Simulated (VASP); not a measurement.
Here is a VASP 6.6.1 calculation.

The input INCAR:

```
SYSTEM = V3F
  PREC = Accurate
  ENCUT = 520
  EDIFF = 1E-6
  ISMEAR = 0
  SIGMA = 0.1
  LREAL = .FALSE.
  LASPH = .TRUE.
  NELM = 100
  ALGO = Normal
  ISIF = 2
  LWAVE = .FALSE.
  LCHARG = .FALSE.
  GGA = PE
  NBANDS = 31
```

KPOINTS

```
Automatic mesh
0
G
  14 14 14
  0 0 0
```

The input POSCAR:

```
V3F
1.0
    0.0000000000      2.9547216341      2.9547216341
    2.9547216341      0.0000000000      2.9547216341
    2.9547216341      2.9547216341      0.0000000000
V F
3 1
Direct
    0.5000000000      0.5000000000      0.5000000000
    0.2500000000      0.2500000000      0.2500000000
    0.7500000000      0.7500000000      0.7500000000
    0.0000000000      0.0000000000      0.0000000000
```

Potentials or basis: VASP PAW PBE potentials, release 64 (V_sv, F).

Launch:

```console
$ cat potpaw_PBE.64/V_sv/POTCAR potpaw_PBE.64/F/POTCAR > POTCAR
$ mpirun -np 1 vasp_std > vasp.out
```

Question: What does it give for the pressure?

Answer: 0.1 GPa.

Question: What does it give for the band gap on the k mesh?

Answer: Zero (bands 23 and 24 overlap by 0.17 eV).

Caveat: the run has no spin polarisation. With open d or f shells a metallic result of PBE can be an artefact of self-interaction; +U or a hybrid may open a gap.

Run time: the PBE single point behind this (4 atoms in its input) took 2 min (wall time) on one MPI rank of AMD EPYC 9R14 (Zen 4). The host was shared with other jobs, which can slow a run.
